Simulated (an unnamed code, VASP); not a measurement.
# Two plane-wave programs on TiAl

The input INCAR:

```
PREC     = Accurate       # precision mode
ENCUT    = 520            # plane-wave cutoff, eV
EDIFF    = 1E-6           # SCF threshold, eV
ISMEAR   = 0              # smearing method
SIGMA    = 0.15           # smearing width, eV
LREAL    = False          # projectors in reciprocal space
LASPH    = True           # aspherical terms in the spheres
NELM     = 100            # most SCF steps
ALGO     = Fast           # electronic algorithm
ISIF     = 2              # what is computed and relaxed
LWAVE    = False          # write WAVECAR
LCHARG   = False          # write CHGCAR
GGA      = PS             # functional
NBANDS   = 14             # bands
```

KPOINTS

```
regular mesh
0
Gamma
  16 16 16
```

The input POSCAR:

```
TiAl
1.0
    3.1882318877     -0.1678016783     -0.1678016783
   -0.1678016783      3.1882318877     -0.1678016783
   -0.1678016783     -0.1678016783      3.1882318877
Ti Al
1 1
Direct
    0.0000000000      0.0000000000      0.0000000000
    0.5000000000      0.5000000000      0.5000000000
```

Input for the unnamed code:

```yaml
crystal:
  lattice:
    - [3.1882318877, -0.1678016783, -0.1678016783]
    - [-0.1678016783, 3.1882318877, -0.1678016783]
    - [-0.1678016783, -0.1678016783, 3.1882318877]
  atoms:
    - { symbol: Ti, position: [0.0, 0.0, 0.0] }
    - { symbol: Al, position: [0.5, 0.5, 0.5] }
basis:
  ecutwfc: 420
kpoints:
  mp_grid: { grid: [16, 16, 16] }
hamiltonian:
  xc: pbesol
scf:
  occupations: { method: gaussian, width: 0.15 }
output:
  forces: true
  stress: true
  eigenvalues: true
```

Alike in both runs: task single point; functional PBEsol; k mesh 16 × 16 × 16; occupations gaussian, width 0.15 eV; no spin polarisation.

```csv
,VASP,unnamed code
version,VASP 6.6.1,unnamed code
potentials or method,"VASP PAW PBE potentials, release 64 (Ti_sv, Al)","scalar-relativistic, plane waves, PAW"
plane-wave cutoff (eV),520,420
valence electrons in the cell,15,15
```

VASP gave:

```
gap on the k mesh at the Fermi level (eV)                     : none
pressure (GPa)                                                : 0.6
traceless stress, the component that is largest in VASP (GPa) : 13.83
```

**Question.** Which values does the unnamed code return?

**Answer.** gap on the k mesh at the Fermi level (eV): none; pressure (GPa): 1.5; traceless stress, the component that is largest in VASP (GPa): 13.85.

VASP's potentials were made for PBE, not for PBEsol. A gap of «none» marks a metal or a gap that the smearing closes.

Time and hardware:

- unnamed code: 5.2 s of wall time on 1 thread of an Intel Xeon Platinum 8488C (Sapphire Rapids), started by `dft run input.yaml --threads 1 --pin off --max-ram 2560MiB --backend cpu --events-out ev --progress --plain --runs-dir out`.

Each run was timed once on a host shared with other jobs, which can slow it. A time includes anything else that the run computed. The unnamed code was a development build.
